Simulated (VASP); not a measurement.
# TePbS4 (Amm2) in VASP: notebook

The runs below take TePbS4 through single point, with PBE.

All numbers are computed with VASP 6.6.1; they aren't measurements. Logs are shortened: lines on timing, memory, paths and dates and some standing lists are left out, and cuts for length are marked.

### Step 1. The cell of the first run

Symmetry: Amm2, No. 38, orthorhombic system. The conventional cell has a = 7.841 Å, b = 8.513 Å, c = 4.685 Å, α = 90.00°, β = 90.00°, γ = 90.00°. Within 3.6 Å of Te (site symmetry mm2) lie 4 S at 2.71 Å. Pb (site symmetry mm2) has 8 S at 2.92 to 3.34 Å within 3.8 Å. Within 3.2 Å of S (site symmetry 1) lie 2 S at 2.40 Å and 1 Te at 2.71 Å and 1 Pb at 2.92 Å.

The cell was generated, and may not be a known phase.

### Step 2. Single point, PBE

Contents of INCAR:

```
SYSTEM = TePbS4
PREC = Accurate
ENCUT = 500
EDIFF = 1E-6
ISMEAR = 0
SIGMA = 0.15
LREAL = .False.
LASPH = .True.
NELM = 120
ALGO = Normal
ISIF = 2
LWAVE = .False.
LCHARG = .False.
GGA = PE
NBANDS = 31
GGA_COMPAT = .False.
```

Contents of KPOINTS:

```
Automatic mesh
0
Gamma
  2 3 3
  0 0 0
```

Contents of POSCAR:

```
TePbS4
1.0
    7.8412122355      0.0000000000      0.0000000000
    0.0000000000      4.2566273961      2.3425168563
    0.0000000000     -4.2566273961      2.3425168563
Te Pb S
1 1 4
Direct
    0.5000000000     -0.1763794839     -0.1763794839
    0.0000000000      0.5967275064      0.5967275064
    0.7495338533      0.0467864432      0.6072273406
    0.2504661467      0.6072273406      0.0467864432
    0.7495338533      0.6072273406      0.0467864432
    0.2504661467      0.0467864432      0.6072273406
```

Potentials or basis: VASP PAW PBE potentials, release 64 (Te, Pb_d, S).

The run is started by

```
> cat potpaw_PBE.64/Te/POTCAR potpaw_PBE.64/Pb_d/POTCAR potpaw_PBE.64/S/POTCAR > POTCAR
> mpirun -np 1 vasp_std > vasp.out
```

OUTCAR:

```text
SYSTEM = TePbS4
   PREC = Accurate
   ENCUT = 500
   EDIFF = 1E-6
   ISMEAR = 0
   LREAL = .False.
   LASPH = .True.
   NELM = 120
   ISIF = 2
   GGA = PE

 ion  position               nearest neighbor table
   1  0.500  0.824  0.824-   3 2.71   4 2.71   5 2.71   6 2.71
   2  0.000  0.597  0.597-   3 2.92   4 2.92   5 2.92   6 2.92   4 3.34   5 3.34   3 3.34   6 3.34

   3  0.750  0.047  0.607-   5 2.40   5 2.40   1 2.71   2 2.92   2 3.34
   4  0.250  0.607  0.047-   6 2.40   6 2.40   1 2.71   2 2.92   2 3.34
   5  0.750  0.607  0.047-   3 2.40   3 2.40   1 2.71   2 2.92   2 3.34
   6  0.250  0.047  0.607-   4 2.40   4 2.40   1 2.71   2 2.92   2 3.34

  LATTYP: Found a base centered orthorhombic cell.
 ALAT       =     4.6850337126
 B/A-ratio  =     1.8171170827
 C/A-ratio  =     1.6736725318

  Lattice vectors:

 A1 = (   0.0000000000,   4.2566273961,   2.3425168563)
 A2 = (   0.0000000000,  -4.2566273961,   2.3425168563)
 A3 = (   7.8412122355,   0.0000000000,   0.0000000000)

Analysis of symmetry for initial positions (statically):
=====================================================================
 Subroutine PRICEL returns:
 Original cell was already a primitive cell.

 Routine SETGRP: Setting up the symmetry group for a
 base centered orthorhombic supercell.

 Subroutine GETGRP returns: Found  4 space group operations
 (whereof  4 operations were pure point group operations)
 out of a pool of  8 trial point group operations.

The static configuration has the point symmetry C_2v.

Analysis of symmetry for dynamics (positions and initial velocities):
=====================================================================
 Subroutine PRICEL returns:
 Original cell was already a primitive cell.

 Routine SETGRP: Setting up the symmetry group for a
 base centered orthorhombic supercell.

 Subroutine GETGRP returns: Found  4 space group operations
 (whereof  4 operations were pure point group operations)
 out of a pool of  8 trial point group operations.

The dynamic configuration has the point symmetry C_2v.

 Subroutine INISYM returns: Found  4 space group operations
 (whereof  4 operations are pure point group operations),
 and found     1 'primitive' translations

----------------------------------------------------------------------------------------

                                     Primitive cell

  volume of cell :     156.3729

  direct lattice vectors                    reciprocal lattice vectors
     7.841212235  0.000000000  0.000000000     0.127531301  0.000000000  0.000000000
     0.000000000  4.256627396  2.342516856     0.000000000  0.117463887  0.213445636
     0.000000000 -4.256627396  2.342516856     0.000000000 -0.117463887  0.213445636

  length of vectors
     7.841212235  4.858627585  4.858627585     0.127531301  0.243632519  0.243632519

  position of ions in fractional coordinates (direct lattice)
     0.500000000  0.823620516  0.823620516
     0.000000000  0.596727506  0.596727506
     0.749533853  0.046786443  0.607227341
     0.250466147  0.607227341  0.046786443
     0.749533853  0.607227341  0.046786443
     0.250466147  0.046786443  0.607227341

  ion indices of the primitive-cell ions
   primitive index   ion index
                 1           1
                 2           2
                 3           3
                 4           4
                 5           5
                 6           6

----------------------------------------------------------------------------------------

 KPOINTS: Automatic mesh

Automatic generation of k-mesh.
 Grid dimensions read from file:
 generate k-points for:    2    3    3

 Generating k-lattice:

  Cartesian coordinates                     Fractional coordinates (reciprocal lattice)
     0.063765651  0.000000000  0.000000000     0.500000000  0.000000000  0.000000000
     0.000000000  0.039154629  0.071148545     0.000000000  0.333333333  0.000000000
     0.000000000 -0.039154629  0.071148545     0.000000000  0.000000000  0.333333333

  Length of vectors
     0.063765651  0.081210840  0.081210840

  Shift w.r.t. Gamma in fractional coordinates (k-lattice)
     0.000000000  0.000000000  0.000000000

 Subroutine IBZKPT returns following result:
 ===========================================

 Found      8 irreducible k-points:

 Following reciprocal coordinates:
            Coordinates               Weight
  0.000000  0.000000  0.000000      1.000000
  0.500000  0.000000  0.000000      1.000000
  0.000000  0.333333  0.000000      4.000000
  0.500000  0.333333  0.000000      4.000000
  0.000000  0.333333  0.333333      2.000000
  0.500000  0.333333  0.333333      2.000000
  0.000000 -0.333333  0.333333      2.000000
  0.500000 -0.333333  0.333333      2.000000
   k-points           NKPTS =      8   k-points in BZ     NKDIM =      8   number of bands    NBANDS=     31
   number of dos      NEDOS =    301   number of ions     NIONS =      6
   total plane-waves  NPLWV =  77760
   dimension x,y,z NGX =    60 NGY =   36 NGZ =   36
   dimension x,y,z NGXF=   120 NGYF=   72 NGZF=   72
   ions per type =               1   1   4
   NGX,Y,Z   is equivalent  to a cutoff of  12.72, 12.32, 12.32 a.u.
   NGXF,Y,Z  is equivalent  to a cutoff of  25.44, 24.64, 24.64 a.u.
 SYSTEM =  TePbS4
   PREC   = accura    normal or accurate (medium, high low for compatibility)
   ISTART =      0    job   : 0-new  1-cont  2-samecut
   ICHARG =      2    charge: 1-file 2-atom 10-const
   ISPIN  =      1    spin polarized calculation?
   LNONCOLLINEAR =      F non collinear calculations
   LSORBIT =      F    spin-orbit coupling
   LASPH  =      T    aspherical Exc in radial PAW
   ENCUT  =  500.0 eV  36.75 Ry    6.06 a.u.  14.30  8.86  8.86*2*pi/ulx,y,z
   NELM   =    120;   NELMIN=  2; NELMDL= -5     # of ELM steps
   EDIFF  = 0.1E-05   stopping-criterion for ELM
   LREAL  =      F    real-space projection
   EDIFFG = 0.1E-04   stopping-criterion for IOM
   NSW    =      0    number of steps for IOM
   IBRION =     -1    ionic relax: 0-MD 1-quasi-New 2-CG
   NFREE  =      0    steps in history (QN), initial steepest desc. (CG)
   ISIF   =      2    stress and relaxation
   ISYM   =      2    0-nonsym 1-usesym 2-fastsym
   POTIM  = 0.5000    time-step for ionic-motion
   TEBEG  =    0.0;   TEEND  =   0.0 temperature during run
   PSTRESS=    0.0 pullay stress
   NELECT =      44.0000    total number of electrons
   NUPDOWN=      -1.0000    fix difference up-down
   EMIN   =  10.00;   EMAX   =-10.00  energy-range for DOS
   EFERMI =   0.00;   METHOD = LEGACY
   ISMEAR =     0;   SIGMA  =   0.15  broadening in eV -4-tet -1-fermi 0-gaus
   EFERMI_NEDOS =   21; number of points for ismear=-14 and -15
   IALGO  =     38    algorithm
   IMIX   =      4    mixing-type and parameters
     AMIX     =   0.40;   BMIX     =  1.00
     AMIX_MAG =   1.60;   BMIX_MAG =  1.00
  volume/ion in A,a.u.               =      26.06       175.88
  Fermi-wavevector in a.u.,A,eV,Ry     =   1.072766  2.027235 15.657965  1.150828
  Thomas-Fermi vector in A             =   2.208546
   LORBIT       =      0    0 simple, 1 ext, 2 COOP (PROOUT), +10 PAW based schemes
   GGA     = PE    functional components
   LHFCALC =     F    Hartree Fock is set to
   AEXX    =    0.0000 exact exchange contribution
   IVDW    =     0    specifies the selected vdW correction
   LEPSILON=     F    determine dielectric tensor
   LRPA    =     F    only Hartree local field effects (RPA)
 non-spin polarized calculation
 Gauss-broadening in eV      SIGMA  =   0.15
  energy-cutoff  :      500.00
  volume of cell :      156.37
 maximum number of plane-waves:      3990
 NGX is ok and might be reduce to    60

 number of electron      44.0000003 magnetization

 Free energy of the ion-electron system (eV)
  ---------------------------------------------------
  ext. energy  EPLUGINS =         0.00000000
  ---------------------------------------------------
  free energy    TOTEN  =       -23.28579911 eV

  energy without entropy =      -23.28579850  energy(sigma->0) =      -23.28579880

 E-fermi :   4.9713     XC(G=0):  -9.1095

 val. band max:        4.4867955854   @ k =   0.5000  -0.3333   0.3333
 cond. band min:       5.4537758660   @ k =   0.0000   0.3333   0.3333
 fundamental gap:      0.9669802806
 Fermi energy:         4.9712781658

 k-point     1 :       0.0000    0.0000    0.0000
  band No.  band energies     occupation
      1     -12.4137      2.00000
      2     -12.3874      2.00000
      3     -12.3767      2.00000
      4     -12.3751      2.00000
      5     -12.3433      2.00000
      6     -10.3860      2.00000
[... 23 lines left out ...]
     30       9.2372      0.00000
     31      10.3786      0.00000

 k-point     2 :       0.5000    0.0000    0.0000
  band No.  band energies     occupation
      1     -12.4126      2.00000
      2     -12.3873      2.00000
      3     -12.3773      2.00000
      4     -12.3752      2.00000
      5     -12.3431      2.00000
      6     -10.2160      2.00000
[... 23 lines left out ...]
     30      10.5046      0.00000
     31      10.6210      0.00000

 k-point     3 :       0.0000    0.3333    0.0000
  band No.  band energies     occupation
      1     -12.4038      2.00000
      2     -12.3963      2.00000
      3     -12.3847      2.00000
      4     -12.3774      2.00000
      5     -12.3392      2.00000
      6      -9.7081      2.00000
[... 23 lines left out ...]
     30      10.3653      0.00000
     31      11.2863      0.00000

 k-point     4 :       0.5000    0.3333    0.0000
  band No.  band energies     occupation
      1     -12.4032      2.00000
      2     -12.3972      2.00000
      3     -12.3846      2.00000
      4     -12.3777      2.00000
      5     -12.3390      2.00000
      6      -9.5344      2.00000
[... 23 lines left out ...]
     30      10.5893      0.00000
     31      11.1322      0.00000

 k-point     5 :       0.0000    0.3333    0.3333
  band No.  band energies     occupation
      1     -12.4107      2.00000
      2     -12.3993      2.00000
      3     -12.3842      2.00000
      4     -12.3804      2.00000
      5     -12.3367      2.00000
      6      -9.2141      2.00000
[... 23 lines left out ...]
     30      11.1626      0.00000
     31      11.2424      0.00000

 k-point     6 :       0.5000    0.3333    0.3333
  band No.  band energies     occupation
      1     -12.4117      2.00000
      2     -12.3991      2.00000
      3     -12.3846      2.00000
      4     -12.3803      2.00000
      5     -12.3364      2.00000
      6      -9.0529      2.00000
[... 23 lines left out ...]
     30      10.9510      0.00000
     31      11.6270      0.00000

 k-point     7 :       0.0000   -0.3333    0.3333
  band No.  band energies     occupation
      1     -12.4179      2.00000
      2     -12.4084      2.00000
      3     -12.3794      2.00000
      4     -12.3753      2.00000
      5     -12.3370      2.00000
      6     -10.0214      2.00000
[... 23 lines left out ...]
     30      10.0897      0.00000
     31      11.1799      0.00000

 k-point     8 :       0.5000   -0.3333    0.3333
  band No.  band energies     occupation
      1     -12.4198      2.00000
      2     -12.4081      2.00000
      3     -12.3797      2.00000
      4     -12.3752      2.00000
      5     -12.3367      2.00000
      6      -9.8115      2.00000
[... 23 lines left out ...]
     30      10.1706      0.00000
     31      10.9394      0.00000

------------------------ aborting loop because EDIFF is reached ----------------------------------------

  FORCE on cell =-STRESS in cart. coord.  units (eV):
  Direction    XX          YY          ZZ          XY          YZ          ZX
  --------------------------------------------------------------------------------------
  -------------------------------------------------------------------------------------
  Total       -0.7444620     -0.4061224     -0.1894651      0.0000000      0.0000000      0.0000000
  in kB       -7.6276640     -4.1610790     -1.9412357      0.0000000      0.0000000      0.0000000
  external PRESSURE =      -4.5766595 kB  Pullay stress =       0.0000000 kB

 VOLUME and BASIS-vectors are now :
 -----------------------------------------------------------------------------
  energy-cutoff  :      500.00
  volume of cell :      156.37
      direct lattice vectors                 reciprocal lattice vectors
     7.841212235  0.000000000  0.000000000     0.127531301  0.000000000  0.000000000
     0.000000000  4.256627396  2.342516856     0.000000000  0.117463887  0.213445636
     0.000000000 -4.256627396  2.342516856     0.000000000 -0.117463887  0.213445636

 POSITION                                       TOTAL-FORCE (eV/Angst)
 -----------------------------------------------------------------------------------
      3.92061      0.00000      3.85869         0.000000      0.000000      0.064759
      0.00000      0.00000      2.79569         0.000000      0.000000      0.002009
      5.87725     -2.38559      1.53204        -0.046596      0.038130     -0.016692
      1.96396      2.38559      1.53204         0.046596     -0.038130     -0.016692
      5.87725      2.38559      1.53204        -0.046596     -0.038130     -0.016692
      1.96396     -2.38559      1.53204         0.046596      0.038130     -0.016692
 -----------------------------------------------------------------------------------
    total drift:                               -0.000000      0.000000     -0.000540

  FREE ENERGIE OF THE ION-ELECTRON SYSTEM (eV)
  ---------------------------------------------------
  free  energy   TOTEN  =       -23.2857991051 eV

  energy  without entropy=      -23.2857984986  energy(sigma->0) =      -23.28579880
```

It took 40 s on 1 thread of Intel Xeon (Emerald Rapids), shared host; peak memory 0.27 GiB.

What came out:

| Quantity | Value |
| --- | --- |
| Free energy | -23.2858 eV |
| Pressure | -0.5 GPa |
| Largest force | 0.065 eV/Å |
| Band gap on the k mesh | 0.97 eV (least direct gap 1.31 eV) |

Forces in eV/Å, atoms in the order of the input:
```
Te   0.000  0.000  0.065
Pb   0.000  0.000  0.002
S   -0.047  0.038 -0.017
S    0.047 -0.038 -0.017
S   -0.047 -0.038 -0.017
S    0.047  0.038 -0.017
```

Stress tensor (GPa, compression positive):
```
-0.76  0.00  0.00
 0.00 -0.42  0.00
 0.00  0.00 -0.19
```

Levels at points of the mesh, in eV from the valence-band top:
```tsv
k point	band 19	band 20	band 21	band 22	band 23	band 24	band 25	band 26
(0.00, 0.00, 0.00)	-2.28	-1.40	-0.69	-0.04	1.82	2.31	2.69	3.09
(0.50, 0.00, 0.00)	-1.61	-0.83	-0.82	-0.76	1.48	2.28	2.87	2.92
```

Caveat: the k points lie up to 0.51 Å⁻¹ apart; spin-orbit coupling is left out, which moves the levels of the heavy elements. A k mesh can miss the band edges.

### Step 3. Single point, PBE

This run uses another cell than the first one, of 27.48 Å³/atom.

Contents of INCAR:

```
  PREC = Accurate
  ENCUT = 500
  EDIFF = 1E-6
  ISMEAR = 0
  SIGMA = 0.15
  LREAL = F
  LASPH = T
  NELM = 120
  ALGO = Normal
  ISIF = 2
  LWAVE = F
  LCHARG = F
  GGA = PE
  NBANDS = 31
  GGA_COMPAT = F
```

Contents of KPOINTS:

```
Automatic mesh
0
Gamma
  2 3 3
```

Contents of POSCAR:

```
TePbS4
1.0
    7.1064127888      0.0000000000      0.0000000000
    0.0000000000      2.8758302500      4.0339384148
    0.0000000000     -2.8758302500      4.0339384148
Te Pb S
1 1 4
Direct
    0.0000000000      0.3539775904      0.3539775904
    0.5000000000      0.9838198229      0.9838198229
    0.2409795836      0.5166494445     -0.0419910362
    0.7590204164     -0.0419910362      0.5166494445
    0.2409795836     -0.0419910362      0.5166494445
    0.7590204164      0.5166494445     -0.0419910362
```

Potentials or basis: VASP PAW PBE potentials, release 64 (Te, Pb_d, S).

The run is started by

```
> cat potpaw_PBE.64/Te/POTCAR potpaw_PBE.64/Pb_d/POTCAR potpaw_PBE.64/S/POTCAR > POTCAR
> mpirun -np 1 vasp_std > vasp.out
```

It took 59 s on 1 thread of Intel Xeon 8481C, shared host; peak memory 0.26 GiB.

It converged, with:

| Quantity | Value |
| --- | --- |
| Free energy | -22.2735 eV |
| Pressure | 0.0 GPa |
| Largest force | 0.072 eV/Å |
| Band gap on the k mesh | zero (bands 22 and 23 overlap by 0.68 eV) |

Forces on the atoms (eV/Å):
```
Te   0.000  0.000  0.072
Pb   0.000  0.000  0.013
S    0.020  0.043 -0.021
S   -0.020 -0.043 -0.021
S    0.020 -0.043 -0.021
S   -0.020  0.043 -0.021
```

Stress tensor (GPa, compression positive):
```
-0.01  0.00  0.00
 0.00 -0.22  0.00
 0.00  0.00  0.20
```

Levels at points of the mesh, in eV from the Fermi level:
```csv
k point,band 19,band 20,band 21,band 22,band 23,band 24,band 25,band 26
"(0.00, 0.00, 0.00)",-1.76,-1.49,-0.25,-0.24,0.82,1.85,2.02,2.36
"(0.50, 0.00, 0.00)",-1.55,-1.54,-1.21,0.37,1.39,1.48,1.76,1.87
```

Caveat: the k points lie up to 0.45 Å⁻¹ apart, too coarse for converged energies and pressures of a metal; semilocal functionals underestimate gaps, and a narrow one can read as zero; spin-orbit coupling is left out, which moves the levels of the heavy elements.

The gap in the log of VASP goes by the Fermi energy; the results here count the filled bands.